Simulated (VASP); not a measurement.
# Sn2F (P6/mmm) in VASP: further runs, part 2 of 2

VASP 6.6.1. Earlier steps stand in the parts before.

## (3) Relaxation of cell and atoms, PBE

This run uses another cell than the first one, of 22.25 Å³/atom.

INCAR

```
PREC = Accurate ; ENCUT = 600
EDIFF = 1E-6 ; ISMEAR = 0
SIGMA = 0.1 ; LREAL = False
LASPH = True ; NELM = 100
ALGO = Normal ; ISIF = 3
LWAVE = False ; LCHARG = False
GGA = PE ; IBRION = 2
NSW = 100 ; EDIFFG = -0.01
```

KPOINTS

```
Automatic mesh
0
Gamma
  12 12 14
```

POSCAR

```
Sn2F
1.0
    4.9207971841      0.0000000000      0.0000000000
   -2.4603985920      4.2615353683      0.0000000000
    0.0000000000      0.0000000000      3.1825804426
Sn F
2 1
Direct
    0.6666666667      0.3333333333      0.5000000000
    0.3333333333      0.6666666667      0.5000000000
    0.0000000000      0.0000000000      0.0000000000
```

Potentials or basis: VASP PAW PBE potentials, release 64 (Sn_d, F).

The run is started by

```bash
> cat potpaw_PBE.64/Sn_d/POTCAR potpaw_PBE.64/F/POTCAR > POTCAR
> mpirun -np 1 vasp_std > vasp.out
```

Run time: 7.9 min. Hardware: 1 thread of Intel Xeon Platinum 8559C (Emerald Rapids), shared host; peak memory 0.38 GiB.

The run converged. Its results:

```yaml
Free_energy: -11.3426 eV
Relaxed_volume: 22.08 Å³/atom
Relaxed_cell: a = 4.932 Å, b = 4.932 Å, c = 3.144 Å, α = 90.00°, β = 90.00°, γ = 120.00°
Space_group_after_relaxing_to_0.1_Å: P6/mmm (No. 191)
Energy_gained_by_relaxing: 0.6 meV/atom
Ionic_steps: 6
Pressure_after_relaxing: 0.0 GPa
Band_gap_on_the_k_mesh: zero (an odd number of electrons rules out a gap without spin polarisation)
```

The path:
```csv
step,energy change (eV),largest force (eV/Å),pressure (GPa),volume (Å³)
1,0.0000,0.0000,-0.21,66.74
2,-0.0012,0.0000,-0.08,66.46
3,-0.0017,0.0000,0.07,66.19
4,-0.0011,0.0000,0.39,65.64
5,-0.0018,0.0000,0.14,66.07
6,-0.0019,0.0000,-0.04,66.25
```

Final structure:
```xyz
3
Lattice="4.9325 0.0000 0.0000 -2.4662 4.2717 0.0000 0.0000 0.0000 3.1441" Properties=species:S:1:pos:R:3 pbc="T T T"
Sn    2.4662    1.4239    1.5720
Sn    0.0000    2.8478    1.5720
F    -2.4662    4.2717    0.0000
```

Levels at points of the mesh, in eV from the Fermi level:
```tsv
k point	band 13	band 14	band 15	band 16	band 17	band 18	band 19	band 20	band 21
(0.00, 0.00, 0.00)	-3.62	-2.73	-2.73	-1.61	-1.53	-1.53	4.13	4.13	5.49
(0.50, 0.00, 0.00)	-7.18	-3.73	-1.85	-1.57	-0.56	0.57	5.74	6.13	6.47
(0.00, 0.00, 0.50)	-3.60	-2.24	-2.24	-2.17	-0.26	0.53	0.53	0.94	4.86
(0.50, 0.00, 0.50)	-4.88	-3.66	-2.34	-2.30	-1.25	-0.75	-0.42	3.59	6.40
```

Caveat: spin-orbit coupling is left out, which moves the levels of the heavy elements.

## (4) Single point, PBE

INCAR

```
PREC = Accurate ; ENCUT = 600
EDIFF = 1E-6 ; ISMEAR = 0
SIGMA = 0.1 ; LREAL = F
LASPH = T ; NELM = 120
ALGO = Normal ; ISIF = 2
LWAVE = F ; LCHARG = F
GGA = PE ; NBANDS = 24
GGA_COMPAT = F
```

KPOINTS

```
regular mesh
0
Gamma
  12 12 14
```

POSCAR

```
Sn2F
1.0
    4.9331824983      0.0000000000      0.0000000000
   -2.4665912491      4.2722613650      0.0000000000
    0.0000000000      0.0000000000      3.1500256485
Sn F
2 1
Direct
    0.6666666667      0.3333333333      0.5000000000
    0.3333333333      0.6666666667      0.5000000000
    0.0000000000      0.0000000000      0.0000000000
```

Potentials or basis: VASP PAW PBE potentials, release 64 (Sn_d, F).

The run is started by

```bash
> cat potpaw_PBE.64/Sn_d/POTCAR potpaw_PBE.64/F/POTCAR > POTCAR
> mpirun -np 1 vasp_std > vasp.out
```

OUTCAR:

```text
PREC = Accurate
   ENCUT = 600
   EDIFF = 1E-6
   ISMEAR = 0
   LREAL = F
   LASPH = T
   NELM = 120
   ISIF = 2
   GGA = PE

 ion  position               nearest neighbor table
   1  0.667  0.333  0.500-   2 2.85   2 2.85   2 2.85
   2  0.333  0.667  0.500-   1 2.85   1 2.85   1 2.85
   3  0.000  0.000  0.000-

  LATTYP: Found a hexagonal cell.
 ALAT       =     4.9331824983
[... 841 lines left out ...]

------------------------ aborting loop because EDIFF is reached ----------------------------------------

  FORCE on cell =-STRESS in cart. coord.  units (eV):
  Direction    XX          YY          ZZ          XY          YZ          ZX
  --------------------------------------------------------------------------------------
  -------------------------------------------------------------------------------------
  Total       -0.0538664     -0.0538664     -0.0704895     -0.0000000      0.0000000      0.0000000
  in kB       -1.2999576     -1.2999576     -1.7011231     -0.0000000      0.0000000      0.0000000
  external PRESSURE =      -1.4336795 kB  Pullay stress =       0.0000000 kB

 VOLUME and BASIS-vectors are now :
 -----------------------------------------------------------------------------
  energy-cutoff  :      600.00
  volume of cell :       66.39
      direct lattice vectors                 reciprocal lattice vectors
     4.933182498  0.000000000  0.000000000     0.202708900  0.117034038  0.000000000
    -2.466591249  4.272261365  0.000000000     0.000000000  0.234068076  0.000000000
     0.000000000  0.000000000  3.150025649     0.000000000  0.000000000  0.317457733

 POSITION                                       TOTAL-FORCE (eV/Angst)
 -----------------------------------------------------------------------------------
      2.46659      1.42409      1.57501         0.000000     -0.000000      0.000000
     -0.00000      2.84817      1.57501        -0.000000      0.000000     -0.000000
      0.00000      0.00000      0.00000         0.000000      0.000000      0.000000
 -----------------------------------------------------------------------------------
    total drift:                               -0.000000      0.000000      0.000000

  FREE ENERGIE OF THE ION-ELECTRON SYSTEM (eV)
  ---------------------------------------------------
  free  energy   TOTEN  =       -11.3422497639 eV

  energy  without entropy=      -11.3337755754  energy(sigma->0) =      -11.33801267
```

Wall time 6.6 min (1 thread of Intel Xeon 8481C, shared host); peak memory 0.38 GiB.

What came out:

| Property | Result |
| --- | --- |
| Free energy | -11.3422 eV |
| Pressure | -0.1 GPa |
| Band gap on the k mesh | zero (an odd number of electrons rules out a gap without spin polarisation) |

Caveat: spin-orbit coupling is left out, which moves the levels of the heavy elements.

## (5) Summary

```tsv
task	cell	cutoff (eV)	gap on the mesh (eV)	pressure (GPa)
single point	a = 4.933, b = 4.933, c = 3.150 Å, angles 90.0, 90.0, 120.0°, 3 atoms	520	none	-0.2
relaxation of cell and atoms	relaxed from a = 4.921, b = 4.921, c = 3.183 Å, angles 90.0, 90.0, 120.0°, 3 atoms	600	none	0.0
single point	a = 4.933, b = 4.933, c = 3.150 Å, angles 90.0, 90.0, 120.0°, 3 atoms	600	none	-0.1
```

Alike in all rows: level PBE; potentials or basis VASP PAW PBE potentials, release 64 (Sn_d, F); no spin polarisation; k mesh 12 × 12 × 14; smearing gaussian 0.1 eV.

Caveats: spin-orbit coupling is left out, which moves the levels of the heavy elements.

Absolute energies hang on the potentials; compare differences alone.
